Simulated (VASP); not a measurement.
# Mn (P6/mmm) in VASP: further runs, part 2 of 2

VASP 6.6.1. Earlier steps stand in the parts before.

### 4 Single point, PBEsol, collinear spin, ferromagnetic start (11.64 Å³/atom)

This run uses another cell than the first one, of 11.64 Å³/atom.

File INCAR:

```
SYSTEM = Mn
PREC = Accurate
ENCUT = 500
EDIFF = 1E-6
ISMEAR = -1
SIGMA = 0.05
LREAL = .FALSE.
LASPH = .TRUE.
NELM = 200
ALGO = Normal
ISIF = 2
LWAVE = .FALSE.
LCHARG = .FALSE.
ISPIN = 2
MAGMOM = 3 3 3
LORBIT = 11
LMAXMIX = 4
GGA = PS
NBANDS = 30
GGA_COMPAT = .FALSE.
```

File KPOINTS:

```
regular mesh
0
G
  11 11 15
  0 0 0
```

File POSCAR:

```
Mn
1.0
    4.0019750711      0.0000000000      0.0000000000
   -2.0009875355      3.4658120769      0.0000000000
    0.0000000000      0.0000000000      2.5167865204
Mn
3
Direct
    0.0000000000      0.0000000000      0.0000000000
    0.3333333333      0.6666666667      0.5000000000
    0.6666666667      0.3333333333      0.5000000000
```

Potentials or basis: VASP PAW PBE potentials, release 64 (Mn_pv).

Command:

```sh
$ cat potpaw_PBE.64/Mn_pv/POTCAR > POTCAR
$ mpirun -np 1 vasp_std > vasp.out
```

OUTCAR:

```text
SYSTEM = Mn
   PREC = Accurate
   ENCUT = 500
   EDIFF = 1E-6
   ISMEAR = -1
   LREAL = .FALSE.
   LASPH = .TRUE.
   NELM = 200
   ISIF = 2
   ISPIN = 2
   LORBIT = 11
   GGA = PS

 ion  position               nearest neighbor table
   1  0.000  0.000  0.000-   2 2.63   3 2.63   2 2.63   3 2.63   2 2.63   2 2.63   3 2.63   3 2.63
                             3 2.63   3 2.63   2 2.63   2 2.63
   2  0.333  0.667  0.500-   3 2.31   3 2.31   3 2.31   1 2.63   1 2.63   1 2.63   1 2.63   1 2.63
                             1 2.63
   3  0.667  0.333  0.500-   2 2.31   2 2.31   2 2.31   1 2.63   1 2.63   1 2.63   1 2.63   1 2.63
                             1 2.63

  LATTYP: Found a hexagonal cell.
 ALAT       =     4.0019750711
 C/A-ratio  =     0.6288861064

  Lattice vectors:

 A1 = (   4.0019750711,   0.0000000000,   0.0000000000)
 A2 = (  -2.0009875355,   3.4658120769,   0.0000000000)
 A3 = (   0.0000000000,   0.0000000000,   2.5167865204)

Analysis of symmetry for initial positions (statically):
=====================================================================
 Subroutine PRICEL returns:
 Original cell was already a primitive cell.

 Routine SETGRP: Setting up the symmetry group for a
 hexagonal supercell.

 Subroutine GETGRP returns: Found 24 space group operations
 (whereof 24 operations were pure point group operations)
 out of a pool of 24 trial point group operations.

The static configuration has the point symmetry D_6h.

Analysis of symmetry for dynamics (positions and initial velocities):
=====================================================================
 Subroutine PRICEL returns:
 Original cell was already a primitive cell.

 Routine SETGRP: Setting up the symmetry group for a
 hexagonal supercell.

 Subroutine GETGRP returns: Found 24 space group operations
 (whereof 24 operations were pure point group operations)
 out of a pool of 24 trial point group operations.

The dynamic configuration has the point symmetry D_6h.

Analysis of structural, dynamic, and magnetic symmetry:
=====================================================================
 Subroutine PRICEL returns:
 Original cell was already a primitive cell.
[... 161 lines left out ...]

 val. band max:        9.1692710693   @ k =   0.0000   0.0000   0.1333
 cond. band min:       9.1809058556   @ k =   0.4545   0.0909   0.0000
 fundamental gap:      0.0116347863
 Fermi energy:         9.1698862718

 spin component 1

 k-point     1 :       0.0000    0.0000    0.0000
  band No.  band energies     occupation
      1     -38.8208      1.00000
      2     -38.8208      1.00000
      3     -38.5352      1.00000
      4     -38.5352      1.00000
      5     -38.4766      1.00000
      6     -38.3343      1.00000
[... 781 lines left out ...]
     29      20.3018      0.00000
     30      22.9276      0.00000

 [... further k-points ...]

 spin component 2

 k-point     1 :       0.0000    0.0000    0.0000
  band No.  band energies     occupation
      1     -38.8143      1.00000
      2     -38.8143      1.00000
      3     -38.5476      1.00000
      4     -38.5476      1.00000
      5     -38.4745      1.00000
      6     -38.3263      1.00000
[... 781 lines left out ...]
     29      20.3005      0.00000
     30      22.9264      0.00000

 [... further k-points ...]

------------------------ aborting loop because EDIFF is reached ----------------------------------------

  FORCE on cell =-STRESS in cart. coord.  units (eV):
  Direction    XX          YY          ZZ          XY          YZ          ZX
  --------------------------------------------------------------------------------------
  -------------------------------------------------------------------------------------
  Total       -5.9991537     -5.9991537     -5.4695279     -0.0000000      0.0000000      0.0000000
  in kB     -275.3434832   -275.3434832   -251.0352194     -0.0000000      0.0000000      0.0000000
  external PRESSURE =    -267.2407286 kB  Pullay stress =       0.0000000 kB

 VOLUME and BASIS-vectors are now :
 -----------------------------------------------------------------------------
  energy-cutoff  :      500.00
  volume of cell :       34.91
      direct lattice vectors                 reciprocal lattice vectors
     4.001975071  0.000000000  0.000000000     0.249876619  0.144266333  0.000000000
    -2.000987536  3.465812077  0.000000000     0.000000000  0.288532666  0.000000000
     0.000000000  0.000000000  2.516786520     0.000000000  0.000000000  0.397332071

 POSITION                                       TOTAL-FORCE (eV/Angst)
 -----------------------------------------------------------------------------------
      0.00000      0.00000      0.00000         0.000000     -0.000000      0.000000
     -0.00000      2.31054      1.25839        -0.000000      0.000000      0.000000
      2.00099      1.15527      1.25839         0.000000     -0.000000     -0.000000
 -----------------------------------------------------------------------------------
    total drift:                               -0.000000      0.000000      0.000000

  FREE ENERGIE OF THE ION-ELECTRON SYSTEM (eV)
  ---------------------------------------------------
  free  energy   TOTEN  =       -28.6541800855 eV

  energy  without entropy=      -28.6252929110  energy(sigma->0) =      -28.63973650

 total charge

# of ion       s       p       d       tot
------------------------------------------
    1        0.376   6.339   5.077  11.793
    2        0.407   6.360   5.134  11.901
    3        0.407   6.360   5.134  11.901
--------------------------------------------------
tot          1.191  19.060  15.345  35.596

 magnetization (x)

# of ion       s       p       d       tot
------------------------------------------
    1       -0.000  -0.000  -0.021  -0.021
    2        0.000   0.000   0.007   0.007
    3        0.000   0.000   0.007   0.007
--------------------------------------------------
tot          0.000   0.000  -0.008  -0.007
```

stdout:

```text
POSCAR found type information on POSCAR Mn
 POSCAR found :  1 types and       3 ions
 scaLAPACK will be used
 -----------------------------------------------------------------------------
|                                                                             |
|                                                                             |
|     You enforced a specific xc type in the INCAR file but a different       |
|     I HOPE YOU KNOW WHAT YOU ARE DOING!                                     |
|                                                                             |
 -----------------------------------------------------------------------------

 LDA part: xc-table for (Slater+PW92), standard interpolation
 POSCAR, INCAR and KPOINTS ok, starting setup
 FFT: planning ... GRIDC
 FFT: planning ... GRID_SOFT
 FFT: planning ... GRID
 WAVECAR not read
 entering main loop
```

Run time: 4 min. Hardware: 1 thread of Oxide Virtual Turin-like, shared host; peak memory 0.25 GiB.

Results:

| Item | Value |
| --- | --- |
| Free energy | -28.6542 eV |
| Pressure | -26.7 GPa |
| Net moment | -0.01 μB per cell |
| Site moments | Mn -0.02, +0.01 (each value once) μB |
| Valence electrons inside the program's atomic spheres | Mn 11.79, 11.90 (each value once) |

Stress tensor (GPa, compression positive):
```
-27.53   0.00   0.00
  0.00 -27.53   0.00
  0.00   0.00 -25.10
```

Caveat: the cell stands under tension; the moments typed at the start vanished in this run; the PAW data sets were made with another functional, which shifts forces and pressure a little.
